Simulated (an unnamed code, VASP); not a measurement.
**Si3Br: VASP beside the unnamed code**

INCAR

```
PREC = Accurate
ENCUT = 500
EDIFF = 1E-7
ISMEAR = 0
SIGMA = 0.1
LREAL = False
LASPH = True
NELM = 120
ALGO = Normal
ISIF = 3
LWAVE = False
LCHARG = False
GGA = PE
IBRION = 2
NSW = 100
EDIFFG = -0.01
GGA_COMPAT = False
NELMIN = 4
```

Contents of KPOINTS:

```
Automatic mesh
0
Gamma
  18 18 18
```

POSCAR

```
Si3Br
1.0
   -1.8347499421      1.8347499421      6.2238379492
    1.8347499421     -1.8347499421      6.2238379492
    1.8347499421      1.8347499421     -6.2238379492
Si Br
3 1
Direct
    0.5000000000      0.5000000000      0.0000000000
    0.7500000000      0.2500000000      0.5000000000
    0.2500000000      0.7500000000      0.5000000000
    0.0000000000      0.0000000000      0.0000000000
```

Input for the unnamed code:

```yaml
crystal:
  lattice:
    - [-1.8347499421, 1.8347499421, 6.2238379492]
    - [1.8347499421, -1.8347499421, 6.2238379492]
    - [1.8347499421, 1.8347499421, -6.2238379492]
  atoms:
    - { symbol: Si, position: [0.5, 0.5, 0.0] }
    - { symbol: Si, position: [0.75, 0.25, 0.5] }
    - { symbol: Si, position: [0.25, 0.75, 0.5] }
    - { symbol: Br, position: [0.0, 0.0, 0.0] }
basis:
  ecutwfc: 420
kpoints:
  mp_grid: { grid: [18, 18, 18] }
hamiltonian:
  xc: pbe
scf:
  occupations: { method: gaussian, width: 0.1 }
output:
  forces: true
  stress: true
  eigenvalues: true
relax:
  adjacent_minimum: "off"
  f_tol: 0.01
  max_steps: 80
  cell: { stress_tol: 0.05 }
```

Change from the starting cell: species swapped into the Al3V type (I4/mmm, No. 139).

Alike in both runs: task relaxation of cell and atoms; functional PBE; k mesh 18 × 18 × 18; occupations gaussian, width 0.1 eV; no spin polarisation.

```csv
,VASP,unnamed code
version,VASP 6.6.1,unnamed code
potentials or method,"VASP PAW PBE potentials, release 64 (Si, Br)","scalar-relativistic, plane waves, PAW"
plane-wave cutoff (eV),500,420
valence electrons in the cell,19,19
```

|  | VASP | unnamed code | unnamed code less VASP |
| --- | --- | --- | --- |
| gap on the k mesh at the Fermi level, each at its own relaxed structure (eV) | none | none | - |
| relaxed volume (Å³/atom) | 20.95 | 20.95 | 0.000 |
| relaxed length of the cell vector where the two differ most in proportion (Å) | 6.743 | 6.743 | 0.0000 |

A gap of «none» marks a metal or a gap that the smearing closes.

Noted on VASP's run: the relaxation stopped at its first step, so nothing moved.

How long it took:

|  | VASP | unnamed code |
| --- | --- | --- |
| wall time | not given | 37 s |
| run on | 1 core | 1 thread |
| processor | Intel Xeon 6975P-C (Granite Rapids) | Intel Xeon 6975P-C (Granite Rapids) |
| launch command | `mpirun -np 1 vasp_std > vasp.out` | `dft run input.yaml --threads 1 --pin off --max-ram 2560MiB --backend cpu --events-out ev --progress --plain --runs-dir out` |

Each time is that of a single run on a host shared with other jobs, which can slow it. The unnamed code's time covers its whole relaxation, of 2 steps. The unnamed code was a development build.
